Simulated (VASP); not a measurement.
A run of VASP 6.6.1 is set up as follows.

Contents of INCAR:

```
PREC = Accurate
ENCUT = 600
EDIFF = 1E-8
ISMEAR = -1
SIGMA = 0.15
LREAL = False
LASPH = True
NELM = 120
ALGO = Normal
ISIF = 2
LWAVE = False
LCHARG = False
GGA = PE
NBANDS = 16
IBRION = 8
NSW = 1
GGA_COMPAT = False
```

The input KPOINTS:

```
regular mesh
0
Gamma
  18 18 14
```

The input POSCAR:

```
WC
1.0
    2.9227955820      0.0000000000      0.0000000000
   -1.4613977910      2.5312152240      0.0000000000
    0.0000000000      0.0000000000      2.8458451153
W C
1 1
Direct
    0.0000000000      0.0000000000      0.0000000000
    0.6666666667      0.3333333333      0.5000000000
```

Potentials or basis: VASP PAW PBE potentials, release 64 (W_sv, C).

Launch:

```sh
$ cat potpaw_PBE.64/W_sv/POTCAR potpaw_PBE.64/C/POTCAR > POTCAR
$ mpirun -np 1 vasp_std > vasp.out
```

Problem. Predict the highest phonon frequency at Γ.

Solution. 605 cm⁻¹.

Phonon frequencies in cm⁻¹ (negative: imaginary):
| q point | frequencies |
| --- | --- |
| (0.000, 0.000, 0.000) | 0 0 0 568 605 605 |

The PBE phonon run behind this took 34 min on one MPI rank of virtual AMD Turin. The host was shared with other jobs.
